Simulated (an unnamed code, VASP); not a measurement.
Ru in VASP and in the unnamed code

Contents of INCAR:

```
SYSTEM = Ru
ALGO = Fast ; EDIFF = 1E-6
EDIFFG = -0.002 ; ENCUT = 600
GGA = PE ; IBRION = 2
ISIF = 3 ; ISMEAR = 0
LASPH = .True. ; LCHARG = .False.
LREAL = .False. ; LWAVE = .False.
NELM = 60 ; NSW = 100
PREC = Accurate ; SIGMA = 0.3
```

File KPOINTS:

```
k-points
0
Gamma
  18 18 10
  0 0 0
```

File POSCAR:

```
Ru
1.0
    2.7058000000      0.0000000000      0.0000000000
   -1.3529000000      2.3432915376      0.0000000000
    0.0000000000      0.0000000000      4.2819000000
Ru
2
Direct
    0.3333333333      0.6666666667      0.2500000000
    0.6666666667      0.3333333333      0.7500000000
```

Input for the unnamed code:

```yaml
crystal:
  lattice:
    - [2.7058, 0.0, 0.0]
    - [-1.3529, 2.3432915376, 0.0]
    - [0.0, 0.0, 4.2819]
  atoms:
    - { symbol: Ru, position: [0.3333333333, 0.6666666667, 0.25] }
    - { symbol: Ru, position: [0.6666666667, 0.3333333333, 0.75] }
basis:
  ecutwfc: 420
kpoints:
  mp_grid: { grid: [18, 18, 10] }
hamiltonian:
  xc: pbe
scf:
  occupations: { method: gaussian, width: 0.3 }
output:
  forces: true
  stress: true
  eigenvalues: true
relax:
  adjacent_minimum: "off"
  f_tol: 0.002
  max_steps: 80
  cell: { stress_tol: 0.02 }
```

Alike in both runs: task relaxation of cell and atoms; functional PBE; k mesh 18 × 18 × 10; occupations gaussian, width 0.3 eV; no spin polarisation.

```csv
,VASP,unnamed code
version,VASP 6.6.1,unnamed code
potentials or method,"VASP PAW PBE potentials, release 64 (Ru_pv)","scalar-relativistic, plane waves, PAW"
plane-wave cutoff (eV),600,420
valence electrons in the cell,28,32
```

```tsv
	VASP	unnamed code	unnamed code less VASP
gap on the k mesh at the Fermi level, each at its own relaxed structure (eV)	none	none	-
relaxed volume (Å³/atom)	13.77	13.78	+0.005
relaxed length of the cell vector where the two differ most in proportion (Å)	2.721	2.722	+0.0004
```

A gap of «none» marks a metal or a gap that the smearing closes. VASP's potentials hold 28 valence electrons a cell and the unnamed code's 32, so a difference there can come from the potentials and not from the codes.

Cost of the runs:

|  | VASP | unnamed code |
| --- | --- | --- |
| wall time | not given | 26 s |
| run on | 1 core | 1 thread |
| processor | Intel Xeon Platinum 8175M (Skylake/Cascade Lake) | Intel Xeon at 2.7 GHz |
| launch command | `mpirun -np 1 vasp_std > vasp.out` | `dft run input.yaml --threads 1 --pin off --max-ram 3072MiB --backend cpu --events-out ev --progress --plain --runs-dir out` |

Each run was timed once on a host shared with other jobs, which can slow it. The unnamed code's time covers its whole relaxation, of 4 steps. The unnamed code was a development build. These times show the scale of the cost.
